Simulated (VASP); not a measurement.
Wanted: the native input for a VASP 6.6.1 run.

| Property | Result |
| --- | --- |
| Task | relaxation of shape and atoms at fixed volume |
| Functional | PBEsol |
| Potentials or basis | VASP PAW PBE potentials, release 64 (Ti_sv, Si) |
| Cutoff | 500 eV |
| k mesh | 10 × 6 × 10 |
| Occupations | gaussian, width 0.1 eV |
| Spin | no spin polarisation |
| Dipole correction | no |
| Further INCAR settings | ALGO = Normal; EDIFF = 1e-07; IBRION = 2; EDIFFG = -0.01; NSW = 50; ISIF = 4 |

The structure of TiSi lies in POSCAR:

```
TiSi
1.0
    3.6364454242      0.0000000000      0.0000000000
    0.0000000000      7.6536051655      0.0000000000
    0.0000000000      0.0000000000      4.1839196800
Ti Si
4 4
Direct
    0.0000000000      0.5000000000      0.0507574441
    0.5000000000      0.5000000000      0.5507434942
    0.5000000000      0.0000000000      0.5507465083
    0.0000000000      0.0000000000      0.0507528502
    0.0000000000      0.7499993729      0.5507483870
    0.0000000000      0.2500006271      0.5507483870
    0.5000000000      0.2499997041      0.0507514646
    0.5000000000      0.7500002959      0.0507514646
```

One way to write it, as run:

INCAR

```
PREC = Accurate
ENCUT = 500
EDIFF = 1E-7
ISMEAR = 0
SIGMA = 0.1
LREAL = False
LASPH = True
NELM = 120
ALGO = Normal
ISIF = 4
LWAVE = False
LCHARG = False
GGA = PS
IBRION = 2
NSW = 50
EDIFFG = -0.01
GGA_COMPAT = False
NELMIN = 4
```

KPOINTS

```
Automatic mesh
0
Gamma
  10 6 10
```

Potentials or basis: VASP PAW PBE potentials, release 64 (Ti_sv, Si).

The run is started by

```bash
$ cat potpaw_PBE.64/Ti_sv/POTCAR potpaw_PBE.64/Si/POTCAR > POTCAR
$ mpirun -np 1 vasp_std > vasp.out
```

It gave:

```yaml
Energy_gained_by_relaxing: 0.3 meV/atom
Ionic_steps: 5
Pressure_after_relaxing: -3.8 GPa
Band_gap_on_the_k_mesh: zero (bands 32 and 33 overlap by 1.01 eV)
```

Caveat: the PAW data sets were made with another functional, which shifts forces and pressure a little.

Run time: 30 min on 1 thread of Oxide Virtual Turin-like Processor, with other jobs on the host, peak memory 0.52 GiB.
